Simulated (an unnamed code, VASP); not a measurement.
## Si: VASP beside the unnamed code

```
CELL_PARAMETERS angstrom
3.85124 0.00000 0.00000
-1.92562 3.33527 0.00000
0.00000 0.00000 6.36583
ATOMIC_POSITIONS crystal
Si 0.33333 0.66667 0.06295
Si 0.66667 0.33333 0.56295
Si 0.33333 0.66667 0.43705
Si 0.66667 0.33333 0.93705
```

Alike in both runs: functional PBE; k mesh 12 × 12 × 6; no spin polarisation.

The unnamed code relaxed the structure, and its values are those at the end. VASP's run is a single point on that final structure, the one shown.

|  | VASP | unnamed code |
| --- | --- | --- |
| version | VASP 6.6.1 | unnamed code |
| potentials or method | VASP PAW PBE potentials, release 64 (Si) | scalar-relativistic, plane waves, PAW |
| plane-wave cutoff (eV) | 520 | 420 |
| occupations | gaussian, width 0.01 eV | fixed |
| valence electrons in the cell | 16 | 16 |

```csv
,VASP,unnamed code,unnamed code less VASP
gap on the k mesh at the Fermi level (eV),0.45,0.45,-0.002
least direct gap on the mesh (eV),0.99,0.99,-0.004
pressure (GPa),-0.1,0.0,+0.08
```

Cost of the runs:

|  | VASP | unnamed code |
| --- | --- | --- |
| wall time | not given | 7.6 s |
| run on | 1 core | 2 threads |
| processor | Intel Xeon 6975P-C (Granite Rapids) | Arm Neoverse V2 |
| launch command | `mpirun -np 1 vasp_std > vasp.out` | `dft run input.yaml --threads 2 --pin off --max-ram 5120MiB --backend cpu --events-out ev --progress --plain --runs-dir out` |

Each time is that of a single run on a host shared with other jobs, which can slow it. The unnamed code's time covers its whole relaxation, of 3 steps. The unnamed code was a development build. These times show the scale of the cost.
